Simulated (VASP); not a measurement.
Set up this calculation in VASP 6.6.1, as the native input.

```
Task                   : single point
Functional             : PBEsol
Potentials or basis    : VASP PAW PBE potentials, release 64 (Mn_pv)
Cutoff                 : 520 eV
k mesh                 : 6 × 6 × 6
Occupations            : fermi-dirac, width 0.1 eV
Spin                   : no spin polarisation
Dipole correction      : no
Further INCAR settings : ALGO = Normal; EDIFF = 1e-06; NBANDS = 62
```

The structure of Mn lies in POSCAR:

```
Mn
1.0
    4.3667542775      0.0000000000      0.0000000000
    0.0000000000      4.3667542775      0.0000000000
    0.0000000000      0.0000000000      4.3667542775
Mn
8
Direct
    0.0000000000      0.0000000000      1.0000000000
    0.5000000000      0.5000000000      0.5000000000
    0.2500000000      0.0000000000      0.5000000000
    0.7500000000      0.0000000000      0.5000000000
    0.5000000000      0.2500000000      1.0000000000
    0.5000000000      0.7500000000      1.0000000000
    1.0000000000      0.5000000000      0.2500000000
    1.0000000000      0.5000000000      0.7500000000
```

One way to write it, as run:

INCAR

```
ALGO = Normal
EDIFF = 1E-6
ENCUT = 520
GGA = PS
ISIF = 2
ISMEAR = -1
LASPH = True
LCHARG = True
LELF = True
LREAL = False
LVHAR = True
LWAVE = False
NBANDS = 62
NELM = 80
PREC = Accurate
SIGMA = 0.1
```

KPOINTS

```
k-points
0
Gamma
  6 6 6
```

Potentials or basis: VASP PAW PBE potentials, release 64 (Mn_pv).

Launch:

```console
$ cat potpaw_PBE.64/Mn_pv/POTCAR > POTCAR
$ mpirun -np 1 vasp_std > vasp.out
```

Results of the run:

```json
{
  "Pressure": "0.1 GPa",
  "Band gap on the k mesh": "zero (bands 52 and 53 overlap by 0.31 eV)"
}
```

Caveat: the PAW data sets were made with another functional, which shifts forces and pressure a little; the run has no spin polarisation.

It took 110 s on 1 thread of Intel(R) Xeon(R) 6975P-C (Granite Rapids) (shared host), peak memory 0.2 GiB.
